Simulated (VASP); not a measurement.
Write the native input for VASP 6.6.1 that does the following.

* Task: single point
* Functional: revPBE
* Potentials or basis: VASP PAW PBE potentials, release 64 (Sc_sv)
* Cutoff: 520 eV
* k mesh: 8 × 8 × 11
* Occupations: fermi-dirac, width 0.1 eV
* Spin: no spin polarisation
* Dipole correction: no
* Further INCAR settings: ALGO = Normal; EDIFF = 1e-06; NBANDS = 24

The structure of Sc lies in POSCAR:

```
Sc
1.0
    5.2637561361      0.0000000000      0.0000000000
   -2.6318780680      4.5585465332      0.0000000000
    0.0000000000      0.0000000000      3.2881793911
Sc
3
Direct
    0.0000000000      0.0000000000      0.0000000000
    0.3333333333      0.6666666667      0.5000000000
    0.6666666667      0.3333333333      0.5000000000
```

This isn't the form of Sc at room conditions, which is hcp.

One way to write it, as run:

INCAR

```
PREC     = Accurate       # precision mode
ENCUT    = 520            # plane-wave cutoff, eV
EDIFF    = 1E-6           # SCF threshold, eV
ISMEAR   = -1             # smearing method
SIGMA    = 0.1            # smearing width, eV
LREAL    = False          # projectors in reciprocal space
LASPH    = True           # aspherical terms in the spheres
NELM     = 100            # most SCF steps
ALGO     = Normal         # electronic algorithm
ISIF     = 2              # what is computed and relaxed
LWAVE    = False          # write WAVECAR
LCHARG   = True           # write CHGCAR
GGA      = RE             # functional
LELF     = True           # ELF
LVHAR    = True         
NBANDS   = 24             # bands
```

KPOINTS

```
Automatic mesh
0
Gamma
  8 8 11
```

Potentials or basis: VASP PAW PBE potentials, release 64 (Sc_sv).

Launch:

```console
$ cat potpaw_PBE.64/Sc_sv/POTCAR > POTCAR
$ mpirun -np 1 vasp_std > vasp.out
```

Results of the run:

* Pressure: -1.8 GPa
* Band gap on the k mesh: zero (an odd number of electrons rules out a gap without spin polarisation)

Caveat: the PAW data sets were made with another functional, which shifts forces and pressure a little.

Wall time 120 s on 1 thread of Intel(R) Xeon(R) Platinum 8259CL CPU @ 2.50GHz (Skylake/Cascade Lake), on a shared host, peak memory 0.23 GiB.
